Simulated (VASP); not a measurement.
# V4O in VASP: further runs

The runs below take V4O through single point, with PBE.

All numbers are computed with VASP 6.6.1; they aren't measurements. Logs are shortened: lines on timing, memory, paths and dates and some standing lists are left out, and cuts for length are marked.

## (1) The cell of the first run

The cell holds a slab with vacuum, 5 atoms: a = 2.997 Å, b = 2.997 Å, c = 21.333 Å, α = 90.00°, β = 90.00°, γ = 90.00°.

## (2) Single point, PBE

The input, INCAR:

```
SYSTEM = V4O
PREC     = Accurate       ! precision mode
ENCUT    = 520            ! plane-wave cutoff, eV
EDIFF    = 1E-7           ! SCF threshold, eV
ISMEAR   = 0              ! smearing method
SIGMA    = 0.1            ! smearing width, eV
LREAL    = .False.        ! projectors in reciprocal space
LASPH    = .True.         ! aspherical terms in the spheres
NELM     = 100            ! most SCF steps
ALGO     = Normal         ! electronic algorithm
ISIF     = 2              ! what is computed and relaxed
LWAVE    = .False.        ! write WAVECAR
LCHARG   = .True.         ! write CHGCAR
LDIPOL   = .True.       
IDIPOL   = 3            
DIPOL    = 0.5 0.5 0.341
GGA      = PE             ! functional
LELF     = .True.         ! ELF
LVHAR    = .True.       
LVACPOTAV= .True.       
NBANDS   = 37             ! bands
```

The input, KPOINTS:

```
Automatic mesh
0
Gamma
  9 9 1
  0 0 0
```

The input, POSCAR:

```
V4O
1.0
    2.9971751491      0.0000000000      0.0000000000
    0.0000000000      2.9971751491      0.0000000000
    0.0000000000      0.0000000000     21.3333819395
V O
4 1
Direct
    0.5000000000      0.5000000000      0.1874995728
    0.0000000000      0.0000000000      0.2577457053
    0.5000000000      0.5000000000      0.3267158760
    0.0000000000      0.0000000000      0.3906263884
    0.1250000000      0.1250000000      0.5429697913
```

Potentials or basis: VASP PAW PBE potentials, release 64 (V_sv, O).

Run with:

```sh
$ cat potpaw_PBE.64/V_sv/POTCAR potpaw_PBE.64/O/POTCAR > POTCAR
$ mpirun -np 1 vasp_std > vasp.out
```

OUTCAR:

```text
SYSTEM = V4O
   PREC = Accurate
   ENCUT = 520
   EDIFF = 1E-7
   ISMEAR = 0
   LREAL = .False.
   LASPH = .True.
   NELM = 100
   ISIF = 2
   GGA = PE

 ion  position               nearest neighbor table
   1  0.500  0.500  0.187-   2 2.60   2 2.60   2 2.60   2 2.60
   2  0.000  0.000  0.258-   3 2.58   3 2.58   3 2.58   3 2.58   1 2.60   1 2.60   1 2.60   1 2.60
                             4 2.83
   3  0.500  0.500  0.327-   4 2.52   4 2.52   4 2.52   4 2.52   2 2.58   2 2.58   2 2.58   2 2.58

   4  0.000  0.000  0.391-   3 2.52   3 2.52   3 2.52   3 2.52   2 2.83
   5  0.125  0.125  0.543-

  LATTYP: Found a simple tetragonal cell.
 ALAT       =     2.9971751491
 C/A-ratio  =     7.1178295823

  Lattice vectors:

 A1 = (   2.9971751491,   0.0000000000,   0.0000000000)
 A2 = (   0.0000000000,   2.9971751491,   0.0000000000)
 A3 = (   0.0000000000,   0.0000000000,  21.3333819395)

Analysis of symmetry for initial positions (statically):
=====================================================================
 Subroutine PRICEL returns:
 Original cell was already a primitive cell.

 Routine SETGRP: Setting up the symmetry group for a
 simple tetragonal supercell.

 Subroutine GETGRP returns: Found  2 space group operations
 (whereof  2 operations were pure point group operations)
 out of a pool of 16 trial point group operations.

The static configuration has the point symmetry C_1h.

Analysis of symmetry for dynamics (positions and initial velocities):
=====================================================================
 Subroutine PRICEL returns:
 Original cell was already a primitive cell.

 Routine SETGRP: Setting up the symmetry group for a
 simple tetragonal supercell.

 Subroutine GETGRP returns: Found  2 space group operations
 (whereof  2 operations were pure point group operations)
 out of a pool of 16 trial point group operations.

The dynamic configuration has the point symmetry C_1h.

 Subroutine INISYM returns: Found  2 space group operations
 (whereof  2 operations are pure point group operations),
 and found     1 'primitive' translations

----------------------------------------------------------------------------------------

                                     Primitive cell

  volume of cell :     191.6390
[... 92 lines left out ...]
   ENCUT  =  520.0 eV  38.22 Ry    6.18 a.u.   5.57  5.57 39.67*2*pi/ulx,y,z
   NELM   =    100;   NELMIN=  2; NELMDL= -5     # of ELM steps
   EDIFF  = 0.1E-06   stopping-criterion for ELM
   LREAL  =      F    real-space projection
   EDIFFG = 0.1E-05   stopping-criterion for IOM
   NSW    =      0    number of steps for IOM
   IBRION =     -1    ionic relax: 0-MD 1-quasi-New 2-CG
   NFREE  =      0    steps in history (QN), initial steepest desc. (CG)
   ISIF   =      2    stress and relaxation
   ISYM   =      2    0-nonsym 1-usesym 2-fastsym
   POTIM  = 0.5000    time-step for ionic-motion
   TEBEG  =    0.0;   TEEND  =   0.0 temperature during run
   PSTRESS=    0.0 pullay stress
   NELECT =      58.0000    total number of electrons
   NUPDOWN=      -1.0000    fix difference up-down
   EMIN   =  10.00;   EMAX   =-10.00  energy-range for DOS
   EFERMI =   0.00;   METHOD = LEGACY
   ISMEAR =     0;   SIGMA  =   0.10  broadening in eV -4-tet -1-fermi 0-gaus
   EFERMI_NEDOS =   21; number of points for ismear=-14 and -15
   IALGO  =     38    algorithm
   IMIX   =      4    mixing-type and parameters
     AMIX     =   0.40;   BMIX     =  1.00
     AMIX_MAG =   1.60;   BMIX_MAG =  1.00
  volume/ion in A,a.u.               =      38.33       258.65
  Fermi-wavevector in a.u.,A,eV,Ry     =   1.099148  2.077089 16.437557  1.208126
  Thomas-Fermi vector in A             =   2.235538
   LORBIT       =      0    0 simple, 1 ext, 2 COOP (PROOUT), +10 PAW based schemes
   GGA     = PE    functional components
   LHFCALC =     F    Hartree Fock is set to
   AEXX    =    0.0000 exact exchange contribution
   IVDW    =     0    specifies the selected vdW correction
   LEPSILON=     F    determine dielectric tensor
   LRPA    =     F    only Hartree local field effects (RPA)
 non-spin polarized calculation
 Gauss-broadening in eV      SIGMA  =   0.10
  energy-cutoff  :      520.00
  volume of cell :      191.64
 maximum number of plane-waves:      5215
 NGX is ok and might be reduce to    24
   NGX = 11   NGY = 11   NGZ = 79

 dipolmoment           0.000000      0.000000     -0.020404 electrons x Angstroem

 number of electron      57.9999986 magnetization

 dipolmoment           0.000000      0.000000      0.274564 electrons x Angstroem

 Free energy of the ion-electron system (eV)
  ---------------------------------------------------
  ext. energy  EPLUGINS =         0.00000000
  ---------------------------------------------------
  free energy    TOTEN  =       -34.89836919 eV

  energy without entropy =      -34.84398852  energy(sigma->0) =      -34.87117885

 E-fermi :  -1.3950     XC(G=0):  -5.4349

 val. band max:       -1.4178699892   @ k =   0.4444   0.0000   0.0000
 cond. band min:      -1.3886635372   @ k =   0.0000   0.0000   0.0000
 fundamental gap:      0.0292064521
 Fermi energy:        -1.3950216224

 k-point     1 :       0.0000    0.0000    0.0000
  band No.  band energies     occupation
      1     -65.7256      2.00000
      2     -65.7100      2.00000
      3     -65.2660      2.00000
      4     -65.0197      2.00000
      5     -39.6772      2.00000
      6     -39.6161      2.00000
[... 949 lines left out ...]
     36       0.8959      0.00000
     37       0.9277      0.00000

 [... further k-points ...]
[... 5 lines left out ...]
  --------------------------------------------------------------------------------------
  -------------------------------------------------------------------------------------
  Total       -4.9016644     -4.9016644     -4.0184550      0.0092435     -0.0902017     -0.0902017
  in kB      -40.9798349    -40.9798349    -33.5958580      0.0772794     -0.7541216     -0.7541218
  external PRESSURE =     -38.5185093 kB  Pullay stress =       0.0000000 kB

 VOLUME and BASIS-vectors are now :
 -----------------------------------------------------------------------------
  energy-cutoff  :      520.00
  volume of cell :      191.64
      direct lattice vectors                 reciprocal lattice vectors
     2.997175149  0.000000000  0.000000000     0.333647501  0.000000000  0.000000000
     0.000000000  2.997175149  0.000000000     0.000000000  0.333647501  0.000000000
     0.000000000  0.000000000 21.333381940     0.000000000  0.000000000  0.046874893

 POSITION                                       TOTAL-FORCE (eV/Angst)
 -----------------------------------------------------------------------------------
      1.49859      1.49859      4.00000        -0.000547     -0.000547      0.563543
      0.00000      0.00000      5.49859         0.004026      0.004026     -0.641271
      1.49859      1.49859      6.96995        -0.026039     -0.026039     -0.250491
      0.00000      0.00000      8.33338         0.058420      0.058420      1.475475
      0.37465      0.37465     11.58338        -0.035860     -0.035860     -1.147256
 -----------------------------------------------------------------------------------
    total drift:                                0.000001      0.000001     -0.001035

  FREE ENERGIE OF THE ION-ELECTRON SYSTEM (eV)
  ---------------------------------------------------
  free  energy   TOTEN  =       -34.8983691861 eV

  energy  without entropy=      -34.8439885224  energy(sigma->0) =      -34.87117885

 vacuum level on the upper side and lower side of the slab         8.064         2.533
```

Wall time 12 min (1 thread of Oxide Virtual Turin-like, shared host); peak memory 0.33 GiB.

What came out:

```yaml
Free_energy: -34.8984 eV
Largest_force: 1.478 eV/Å
Band_gap_on_the_k_mesh: zero (bands 29 and 30 overlap by 0.34 eV)
```

Forces on the atoms (eV/Å):
```
V   -0.001 -0.001  0.564
V    0.004  0.004 -0.641
V   -0.026 -0.026 -0.250
V    0.058  0.058  1.475
O   -0.036 -0.036 -1.147
```

Caveat: the run has no spin polarisation.

## (3) Single point, PBE

The input, INCAR:

```
PREC     = Accurate       # precision mode
ENCUT    = 520            # plane-wave cutoff, eV
EDIFF    = 1E-7           # SCF threshold, eV
ISMEAR   = 0              # smearing method
SIGMA    = 0.1            # smearing width, eV
LREAL    = False          # projectors in reciprocal space
LASPH    = True           # aspherical terms in the spheres
NELM     = 80             # most SCF steps
ALGO     = Normal         # electronic algorithm
ISIF     = 2              # what is computed and relaxed
LWAVE    = False          # write WAVECAR
LCHARG   = False          # write CHGCAR
LDIPOL   = True         
IDIPOL   = 3            
DIPOL    = 0.5 0.5 0.328
GGA      = PE             # functional
NBANDS   = 37             # bands
```

The input, KPOINTS:

```
regular mesh
0
Gamma
  9 9 1
```

Edit POSCAR of step 2 so:

```diff
@@ -12,2 +12,2 @@
     0.0000000000      0.0000000000      0.3906263884
-    0.1250000000      0.1250000000      0.5429697913
+    0.2500000000      0.2500000000      0.4778136898
```

Potentials or basis: VASP PAW PBE potentials, release 64 (V_sv, O).

Run with:

```sh
$ cat potpaw_PBE.64/V_sv/POTCAR potpaw_PBE.64/O/POTCAR > POTCAR
$ mpirun -np 1 vasp_std > vasp.out
```

Run time: 9.7 min. Hardware: 1 thread of Oxide Virtual Turin-like, shared host; peak memory 0.33 GiB.

It converged, with:

```
Free energy            : -38.5200 eV
Largest force          : 6.171 eV/Å
Band gap on the k mesh : zero (bands 29 and 30 overlap by 0.47 eV)
```

Forces on the atoms (eV/Å):
```
V    0.025  0.025  0.731
V    0.029  0.029 -0.715
V   -0.306 -0.306 -1.077
V    1.243  1.243  5.915
O   -0.992 -0.992 -4.854
```

Levels at points of the mesh, in eV from the Fermi level:
| k point | band 27 | band 28 | band 29 | band 30 | band 31 | band 32 |
| --- | --- | --- | --- | --- | --- | --- |
| (0.00, 0.00, 0.00) | 0.09 | 0.16 | 0.17 | 0.25 | 0.28 | 0.48 |

Caveat: the run has no spin polarisation.

## (4) Single point, PBE

The input, INCAR:

```
SYSTEM = V4O
PREC = Accurate
ENCUT = 520
EDIFF = 1E-6
ISMEAR = 0
SIGMA = 0.1
LREAL = .FALSE.
LASPH = .TRUE.
NELM = 100
ALGO = Normal
ISIF = 2
LWAVE = .FALSE.
LCHARG = .TRUE.
LDIPOL = .TRUE.
IDIPOL = 3
DIPOL = 0.5 0.5 0.336
GGA = PE
LELF = .TRUE.
LVHAR = .TRUE.
LVACPOTAV = .TRUE.
NBANDS = 37
```

The input, KPOINTS:

```
regular mesh
0
G
  9 9 1
  0 0 0
```

Edit POSCAR of step 3 so:

```diff
@@ -12,2 +12,2 @@
     0.0000000000      0.0000000000      0.3906263884
-    0.2500000000      0.2500000000      0.4778136898
+    0.2500000000      0.2500000000      0.5195323447
```

Run with:

```sh
$ cat potpaw_PBE.64/V_sv/POTCAR potpaw_PBE.64/O/POTCAR > POTCAR
$ mpirun -np 1 vasp_std > vasp.out
```

It took 9.5 min on 1 thread of Oxide Virtual Turin-like, shared host; peak memory 0.33 GiB.

The run converged. Its results:

```yaml
Free_energy: -35.5910 eV
Largest_force: 2.540 eV/Å
Band_gap_on_the_k_mesh: zero (bands 29 and 30 overlap by 0.54 eV)
```

Forces in eV/Å, atoms in the order of the input:
```
V   -0.002 -0.002  0.573
V    0.010  0.010 -0.638
V   -0.076 -0.076 -0.517
V    0.269  0.269  2.511
O   -0.201 -0.201 -1.929
```

Levels at points of the mesh, in eV from the Fermi level:
```
           k point  band 27  band 28  band 29  band 30  band 31  band 32
(0.00, 0.00, 0.00)     0.16     0.16     0.21     0.26     0.27     0.32
```

Caveat: the run has no spin polarisation.

## (5) Overview

| cell | gap on the mesh (eV) | largest force (eV/Å) |
| --- | --- | --- |
| as given, atomic positions A | none | 1.48 |
| as given, atomic positions B | none | 6.17 |
| as given, atomic positions C | none | 2.54 |

Alike in all rows: task single point; level PBE; potentials or basis VASP PAW PBE potentials, release 64 (V_sv, O); no spin polarisation; k mesh 9 × 9 × 1; cutoff (eV) 520; smearing gaussian 0.1 eV.

Caveats: the run has no spin polarisation.

Total energies depend on the potentials used, so only differences within one code and one set of settings carry meaning.
